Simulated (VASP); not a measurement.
# CsCl (Fm-3m) in VASP: a series of runs

The runs below take CsCl through single point, with PBEsol.

Program: VASP 6.6.1. These are calculated values, not measurements. Logs are shortened: lines on timing, memory, paths and dates and some standing lists are left out, and cuts for length are marked.

**1. The cell of the first run**

It takes space group Fm-3m (No. 225, cubic). Conventional cell: a = 7.111 Å, b = 7.111 Å, c = 7.111 Å, α = 90.00°, β = 90.00°, γ = 90.00°. Cs (site symmetry m-3m) has 6 Cl at 3.56 Å within 4.7 Å. Within 4.7 Å of Cl (site symmetry m-3m) lie 6 Cs at 3.56 Å.

**2. Single point, PBEsol**

Contents of INCAR:

```
  PREC = Accurate
  ENCUT = 500
  EDIFF = 1E-6
  ISMEAR = 0
  SIGMA = 0.1
  LREAL = False
  LASPH = True
  NELM = 120
  ALGO = Normal
  ISIF = 2
  LWAVE = False
  LCHARG = False
  GGA = PS
  NBANDS = 15
  GGA_COMPAT = False
```

Contents of KPOINTS:

```
regular mesh
0
Gamma
  4 4 4
```

Contents of POSCAR:

```
CsCl
1.0
    0.0000000000      3.5554304476      3.5554304476
    3.5554304476      0.0000000000      3.5554304476
    3.5554304476      3.5554304476      0.0000000000
Cs Cl
1 1
Direct
    0.0000000000      0.0000000000      0.0000000000
    0.5000000000      0.5000000000      0.5000000000
```

Potentials or basis: VASP PAW PBE potentials, release 64 (Cs_sv, Cl).

Run with:

```
$ cat potpaw_PBE.64/Cs_sv/POTCAR potpaw_PBE.64/Cl/POTCAR > POTCAR
$ mpirun -np 1 vasp_std > vasp.out
```

OUTCAR:

```text
PREC = Accurate
   ENCUT = 500
   EDIFF = 1E-6
   ISMEAR = 0
   LREAL = False
   LASPH = True
   NELM = 120
   ISIF = 2
   GGA = PS

 ion  position               nearest neighbor table
   1  0.000  0.000  0.000-
   2  0.500  0.500  0.500-

  LATTYP: Found a face centered cubic cell.
 ALAT       =     7.1108608952

  Lattice vectors:

 A1 = (   0.0000000000,   3.5554304476,   3.5554304476)
 A2 = (   3.5554304476,   0.0000000000,   3.5554304476)
 A3 = (   3.5554304476,   3.5554304476,   0.0000000000)

Analysis of symmetry for initial positions (statically):
=====================================================================
 Subroutine PRICEL returns:
 Original cell was already a primitive cell.

 Routine SETGRP: Setting up the symmetry group for a
 face centered cubic supercell.

 Subroutine GETGRP returns: Found 48 space group operations
 (whereof 48 operations were pure point group operations)
 out of a pool of 48 trial point group operations.

The static configuration has the point symmetry O_h .

Analysis of symmetry for dynamics (positions and initial velocities):
=====================================================================
 Subroutine PRICEL returns:
 Original cell was already a primitive cell.

 Routine SETGRP: Setting up the symmetry group for a
 face centered cubic supercell.

 Subroutine GETGRP returns: Found 48 space group operations
 (whereof 48 operations were pure point group operations)
 out of a pool of 48 trial point group operations.

The dynamic configuration has the point symmetry O_h .

 Subroutine INISYM returns: Found 48 space group operations
 (whereof 48 operations are pure point group operations),
 and found     1 'primitive' translations

----------------------------------------------------------------------------------------

                                     Primitive cell

  volume of cell :      89.8890

  direct lattice vectors                    reciprocal lattice vectors
     0.000000000  3.555430448  3.555430448    -0.140629948  0.140629948  0.140629948
     3.555430448  0.000000000  3.555430448     0.140629948 -0.140629948  0.140629948
     3.555430448  3.555430448  0.000000000     0.140629948  0.140629948 -0.140629948

  length of vectors
     5.028137959  5.028137959  5.028137959     0.243578216  0.243578216  0.243578216

  position of ions in fractional coordinates (direct lattice)
     0.000000000  0.000000000  0.000000000
     0.500000000  0.500000000  0.500000000

  ion indices of the primitive-cell ions
   primitive index   ion index
                 1           1
                 2           2

----------------------------------------------------------------------------------------

 KPOINTS: regular mesh

Automatic generation of k-mesh.
 Grid dimensions read from file:
 generate k-points for:    4    4    4

 Generating k-lattice:

  Cartesian coordinates                     Fractional coordinates (reciprocal lattice)
    -0.035157487  0.035157487  0.035157487     0.250000000  0.000000000  0.000000000
     0.035157487 -0.035157487  0.035157487     0.000000000  0.250000000  0.000000000
     0.035157487  0.035157487 -0.035157487     0.000000000  0.000000000  0.250000000

  Length of vectors
     0.060894554  0.060894554  0.060894554

  Shift w.r.t. Gamma in fractional coordinates (k-lattice)
     0.000000000  0.000000000  0.000000000

 Subroutine IBZKPT returns following result:
 ===========================================

 Found      8 irreducible k-points:

 Following reciprocal coordinates:
            Coordinates               Weight
  0.000000  0.000000  0.000000      1.000000
  0.250000  0.000000  0.000000      8.000000
  0.500000  0.000000  0.000000      4.000000
  0.250000  0.250000  0.000000      6.000000
  0.500000  0.250000  0.000000     24.000000
 -0.250000  0.250000  0.000000     12.000000
  0.500000  0.500000  0.000000      3.000000
 -0.250000  0.500000  0.250000      6.000000
   k-points           NKPTS =      8   k-points in BZ     NKDIM =      8   number of bands    NBANDS=     15
   number of dos      NEDOS =    301   number of ions     NIONS =      2
   total plane-waves  NPLWV =  64000
   dimension x,y,z NGX =    40 NGY =   40 NGZ =   40
   dimension x,y,z NGXF=    80 NGYF=   80 NGZF=   80
   ions per type =               1   1
   NGX,Y,Z   is equivalent  to a cutoff of  13.23, 13.23, 13.23 a.u.
   NGXF,Y,Z  is equivalent  to a cutoff of  26.45, 26.45, 26.45 a.u.
 SYSTEM =  unknown system
   PREC   = accura    normal or accurate (medium, high low for compatibility)
   ISTART =      0    job   : 0-new  1-cont  2-samecut
   ICHARG =      2    charge: 1-file 2-atom 10-const
   ISPIN  =      1    spin polarized calculation?
   LNONCOLLINEAR =      F non collinear calculations
   LSORBIT =      F    spin-orbit coupling
   LASPH  =      T    aspherical Exc in radial PAW
   ENCUT  =  500.0 eV  36.75 Ry    6.06 a.u.   9.17  9.17  9.17*2*pi/ulx,y,z
   NELM   =    120;   NELMIN=  2; NELMDL= -5     # of ELM steps
   EDIFF  = 0.1E-05   stopping-criterion for ELM
   LREAL  =      F    real-space projection
   EDIFFG = 0.1E-04   stopping-criterion for IOM
   NSW    =      0    number of steps for IOM
   IBRION =     -1    ionic relax: 0-MD 1-quasi-New 2-CG
   NFREE  =      0    steps in history (QN), initial steepest desc. (CG)
   ISIF   =      2    stress and relaxation
   ISYM   =      2    0-nonsym 1-usesym 2-fastsym
   POTIM  = 0.5000    time-step for ionic-motion
   TEBEG  =    0.0;   TEEND  =   0.0 temperature during run
   PSTRESS=    0.0 pullay stress
   NELECT =      16.0000    total number of electrons
   NUPDOWN=      -1.0000    fix difference up-down
   EMIN   =  10.00;   EMAX   =-10.00  energy-range for DOS
   EFERMI =   0.00;   METHOD = LEGACY
   ISMEAR =     0;   SIGMA  =   0.10  broadening in eV -4-tet -1-fermi 0-gaus
   EFERMI_NEDOS =   21; number of points for ismear=-14 and -15
   IALGO  =     38    algorithm
   IMIX   =      4    mixing-type and parameters
     AMIX     =   0.40;   BMIX     =  1.00
     AMIX_MAG =   1.60;   BMIX_MAG =  1.00
  volume/ion in A,a.u.               =      44.94       303.30
  Fermi-wavevector in a.u.,A,eV,Ry     =   0.920900  1.740249 11.538522  0.848057
  Thomas-Fermi vector in A             =   2.046257
   LORBIT       =      0    0 simple, 1 ext, 2 COOP (PROOUT), +10 PAW based schemes
   GGA     = PS    functional components
   LHFCALC =     F    Hartree Fock is set to
   AEXX    =    0.0000 exact exchange contribution
   IVDW    =     0    specifies the selected vdW correction
   LEPSILON=     F    determine dielectric tensor
   LRPA    =     F    only Hartree local field effects (RPA)
 non-spin polarized calculation
 Gauss-broadening in eV      SIGMA  =   0.10
  energy-cutoff  :      500.00
  volume of cell :       89.89
 maximum number of plane-waves:      2284
 NGX is ok and might be reduce to    40
   NGX = 19   NGY = 19   NGZ = 19

 number of electron      15.9999997 magnetization

 Free energy of the ion-electron system (eV)
  ---------------------------------------------------
  ext. energy  EPLUGINS =         0.00000000
  ---------------------------------------------------
  free energy    TOTEN  =        -6.84586376 eV

  energy without entropy =       -6.84586376  energy(sigma->0) =       -6.84586376

 E-fermi :  -1.2769     XC(G=0):  -7.1856

 val. band max:       -1.8168193891   @ k =   0.5000   0.5000   0.0000
 cond. band min:       2.8563752638   @ k =   0.0000   0.0000   0.0000
 fundamental gap:      4.6731946529
 Fermi energy:        -1.2769485606

 k-point     1 :       0.0000    0.0000    0.0000
  band No.  band energies     occupation
      1     -20.8594      2.00000
      2     -13.6279      2.00000
      3      -7.5647      2.00000
      4      -7.5647      2.00000
      5      -7.5647      2.00000
      6      -1.8202      2.00000
      7      -1.8202      2.00000
      8      -1.8202      2.00000
      9       2.8564      0.00000
     10       5.1222      0.00000
     11       5.1222      0.00000
     12       5.1222      0.00000
     13       5.9867      0.00000
     14       5.9867      0.00000
     15       8.8051      0.00000

 k-point     2 :       0.2500    0.0000    0.0000
  band No.  band energies     occupation
      1     -20.8460      2.00000
      2     -13.6510      2.00000
      3      -7.6187      2.00000
      4      -7.5712      2.00000
      5      -7.5712      2.00000
      6      -2.1492      2.00000
      7      -1.9841      2.00000
      8      -1.9841      2.00000
      9       3.9788      0.00000
     10       4.9949      0.00000
     11       5.7502      0.00000
     12       5.7502      0.00000
     13       6.7658      0.00000
     14       6.7658      0.00000
     15      10.2965      0.00000

 k-point     3 :       0.5000    0.0000    0.0000
  band No.  band energies     occupation
      1     -20.8325      2.00000
      2     -13.6741      2.00000
      3      -7.6722      2.00000
      4      -7.5775      2.00000
      5      -7.5775      2.00000
      6      -2.4148      2.00000
      7      -2.1362      2.00000
      8      -2.1362      2.00000
      9       4.9510      0.00000
     10       5.7177      0.00000
     11       6.7116      0.00000
     12       6.7116      0.00000
     13       8.4488      0.00000
     14       8.4488      0.00000
     15       8.8720      0.00000
[... 55 lines left out ...]
 k-point     7 :       0.5000    0.5000    0.0000
  band No.  band energies     occupation
      1     -20.8259      2.00000
      2     -13.6282      2.00000
      3      -7.9231      2.00000
      4      -7.7073      2.00000
      5      -7.7073      2.00000
      6      -1.8500      2.00000
      7      -1.8168      2.00000
      8      -1.8168      2.00000
      9       3.6478      0.00000
     10       5.2689      0.00000
     11       6.9544      0.00000
     12       7.0490      0.00000
     13       7.6456      0.00000
     14       8.1978      0.00000
     15       8.1978      0.00000

 k-point     8 :      -0.2500    0.5000    0.2500
  band No.  band energies     occupation
      1     -20.8253      2.00000
      2     -13.6433      2.00000
      3      -7.8167      2.00000
      4      -7.8167      2.00000
      5      -7.5930      2.00000
      6      -2.1750      2.00000
      7      -1.8533      2.00000
      8      -1.8533      2.00000
      9       4.9433      0.00000
     10       4.9433      0.00000
     11       5.9877      0.00000
     12       7.1115      0.00000
     13       7.9198      0.00000
     14       8.2220      0.00000
     15       9.5641      0.00000

------------------------ aborting loop because EDIFF is reached ----------------------------------------

  FORCE on cell =-STRESS in cart. coord.  units (eV):
  Direction    XX          YY          ZZ          XY          YZ          ZX
  --------------------------------------------------------------------------------------
  -------------------------------------------------------------------------------------
  Total       -0.5887361     -0.5887361     -0.5887361      0.0000000      0.0000000     -0.0000000
  in kB      -10.4936047    -10.4936047    -10.4936047      0.0000000      0.0000000     -0.0000000
  external PRESSURE =     -10.4936047 kB  Pullay stress =       0.0000000 kB

 VOLUME and BASIS-vectors are now :
 -----------------------------------------------------------------------------
  energy-cutoff  :      500.00
  volume of cell :       89.89
      direct lattice vectors                 reciprocal lattice vectors
     0.000000000  3.555430448  3.555430448    -0.140629948  0.140629948  0.140629948
     3.555430448  0.000000000  3.555430448     0.140629948 -0.140629948  0.140629948
     3.555430448  3.555430448  0.000000000     0.140629948  0.140629948 -0.140629948

 POSITION                                       TOTAL-FORCE (eV/Angst)
 -----------------------------------------------------------------------------------
      0.00000      0.00000      0.00000         0.000000      0.000000      0.000000
      3.55543      3.55543      3.55543        -0.000000     -0.000000     -0.000000
 -----------------------------------------------------------------------------------
    total drift:                                0.000000     -0.000000      0.000000

  FREE ENERGIE OF THE ION-ELECTRON SYSTEM (eV)
  ---------------------------------------------------
  free  energy   TOTEN  =        -6.8458637642 eV

  energy  without entropy=       -6.8458637642  energy(sigma->0) =       -6.84586376
```

It took 15 s on 1 thread of Intel Xeon Platinum 8259CL at 2.50GHz (Skylake/Cascade Lake), shared host; peak memory 0.23 GiB.

Results:

* Free energy: -6.8459 eV
* Pressure: -1.0 GPa
* Band gap on the k mesh: 4.67 eV, indirect (the least direct gap lies 3.4 meV higher)

Caveat: the PAW data sets were made with another functional, which shifts forces and pressure a little; spin-orbit coupling is left out, which moves the levels of the heavy elements.

**3. Single point, PBEsol**

This run uses another cell than the first one, of 41.01 Å³/atom, 0.912 times its volume.

Contents of INCAR:

```
SYSTEM = CsCl
PREC     = Accurate       ! precision mode
ENCUT    = 500            ! plane-wave cutoff, eV
EDIFF    = 1E-6           ! SCF threshold, eV
ISMEAR   = 0              ! smearing method
SIGMA    = 0.02           ! smearing width, eV
LREAL    = .False.        ! projectors in reciprocal space
LASPH    = .True.         ! aspherical terms in the spheres
NELM     = 120            ! most SCF steps
ALGO     = Normal         ! electronic algorithm
ISIF     = 2              ! what is computed and relaxed
LWAVE    = .False.        ! write WAVECAR
LCHARG   = .False.        ! write CHGCAR
GGA      = PS             ! functional
NBANDS   = 15             ! bands
GGA_COMPAT= .False.
```

Contents of KPOINTS:

```
regular mesh
0
Gamma
  6 6 6
  0 0 0
```

Contents of POSCAR:

```
CsCl
1.0
    0.0000000000      3.4483987971      3.4483987971
    3.4483987971      0.0000000000      3.4483987971
    3.4483987971      3.4483987971      0.0000000000
Cs Cl
1 1
Direct
    0.0000000000      0.0000000000      0.0000000000
    0.5000000000      0.5000000000      0.5000000000
```

Potentials or basis: VASP PAW PBE potentials, release 64 (Cs_sv, Cl).

Run with:

```
$ cat potpaw_PBE.64/Cs_sv/POTCAR potpaw_PBE.64/Cl/POTCAR > POTCAR
$ mpirun -np 1 vasp_std > vasp.out
```

OUTCAR:

```text
SYSTEM = CsCl
   PREC = Accurate
   ENCUT = 500
   EDIFF = 1E-6
   ISMEAR = 0
   LREAL = .False.
   LASPH = .True.
   NELM = 120
   ISIF = 2
   GGA = PS

 ion  position               nearest neighbor table
   1  0.000  0.000  0.000-
   2  0.500  0.500  0.500-

  LATTYP: Found a face centered cubic cell.
 ALAT       =     6.8967975942

  Lattice vectors:

 A1 = (   0.0000000000,   3.4483987971,   3.4483987971)
[... 460 lines left out ...]
     14       9.0003      0.00000
     15       9.9762      0.00000

------------------------ aborting loop because EDIFF is reached ----------------------------------------

  FORCE on cell =-STRESS in cart. coord.  units (eV):
  Direction    XX          YY          ZZ          XY          YZ          ZX
  --------------------------------------------------------------------------------------
  -------------------------------------------------------------------------------------
  Total        0.0131032      0.0131032      0.0131032      0.0000000     -0.0000000      0.0000000
  in kB        0.2559790      0.2559790      0.2559790      0.0000000     -0.0000000      0.0000000
  external PRESSURE =       0.2559790 kB  Pullay stress =       0.0000000 kB

 VOLUME and BASIS-vectors are now :
 -----------------------------------------------------------------------------
  energy-cutoff  :      500.00
  volume of cell :       82.01
      direct lattice vectors                 reciprocal lattice vectors
     0.000000000  3.448398797  3.448398797    -0.144994831  0.144994831  0.144994831
     3.448398797  0.000000000  3.448398797     0.144994831 -0.144994831  0.144994831
     3.448398797  3.448398797  0.000000000     0.144994831  0.144994831 -0.144994831

 POSITION                                       TOTAL-FORCE (eV/Angst)
 -----------------------------------------------------------------------------------
      0.00000      0.00000      0.00000        -0.000000     -0.000000     -0.000000
      3.44840      3.44840      3.44840         0.000000      0.000000      0.000000
 -----------------------------------------------------------------------------------
    total drift:                                0.000000      0.000000      0.000000

  FREE ENERGIE OF THE ION-ELECTRON SYSTEM (eV)
  ---------------------------------------------------
  free  energy   TOTEN  =        -6.8721106449 eV

  energy  without entropy=       -6.8721106449  energy(sigma->0) =       -6.87211064
```

stdout:

```text
POSCAR found type information on POSCAR CsCl
 POSCAR found :  2 types and       2 ions
 scaLAPACK will be used
 -----------------------------------------------------------------------------
|                                                                             |
|                                                                             |
|     You enforced a specific xc type in the INCAR file but a different       |
|     I HOPE YOU KNOW WHAT YOU ARE DOING!                                     |
|                                                                             |
 -----------------------------------------------------------------------------

 LDA part: xc-table for (Slater+PW92), standard interpolation
 POSCAR, INCAR and KPOINTS ok, starting setup
 FFT: planning ... GRIDC
 FFT: planning ... GRID_SOFT
 FFT: planning ... GRID
 WAVECAR not read
 entering main loop
```

Run time: 17 s. Hardware: 1 thread of Intel Xeon Platinum 8259CL at 2.50GHz (Skylake/Cascade Lake), shared host; peak memory 0.2 GiB.

What came out:

```
Free energy            : -6.8721 eV
Pressure               : 0.0 GPa
Band gap on the k mesh : 4.88 eV, indirect (least direct gap 4.93 eV)
```

Caveat: the PAW data sets were made with another functional, which shifts forces and pressure a little; spin-orbit coupling is left out, which moves the levels of the heavy elements. A k mesh can miss the band edges.

**4. Single point, PBEsol**

This run uses another cell than the first one, of 41.01 Å³/atom, 0.912 times its volume.

Contents of INCAR:

```
  PREC = Accurate
  ENCUT = 500
  EDIFF = 1E-6
  ISMEAR = 0
  SIGMA = 0.02
  LREAL = False
  LASPH = True
  NELM = 120
  ALGO = Normal
  ISIF = 2
  LWAVE = False
  LCHARG = True
  GGA = PS
  LELF = True
  LVHAR = True
  NBANDS = 15
  GGA_COMPAT = False
```

Contents of KPOINTS:

```
regular mesh
0
Gamma
  6 6 6
```

POSCAR is that of step 3.

Run with:

```
$ cat potpaw_PBE.64/Cs_sv/POTCAR potpaw_PBE.64/Cl/POTCAR > POTCAR
$ mpirun -np 1 vasp_std > vasp.out
```

It took 19 s on 1 thread of Intel Xeon Platinum 8259CL at 2.50GHz (Skylake/Cascade Lake), shared host; peak memory 0.2 GiB.

The run converged. Its results:

* Free energy: -6.8721 eV
* Pressure: 0.0 GPa
* Band gap on the k mesh: 4.88 eV, indirect (least direct gap 4.93 eV)

Levels at points of the mesh, in eV from the valence-band top:
```csv
k point,band 4,band 5,band 6,band 7,band 8,band 9,band 10,band 11,band 12,band 13
"(0.00, 0.00, 0.00)",-5.57,-5.57,-0.05,-0.05,-0.05,4.88,6.95,6.95,6.95,7.89
"(0.50, 0.00, 0.00)",-5.58,-5.58,-0.76,-0.46,-0.46,6.96,7.82,8.79,8.79,10.75
"(0.50, 0.50, 0.00)",-5.77,-5.77,-0.01,-0.01,0.00,5.35,7.39,8.96,9.27,9.88
```

Caveat: the PAW data sets were made with another functional, which shifts forces and pressure a little; spin-orbit coupling is left out, which moves the levels of the heavy elements.
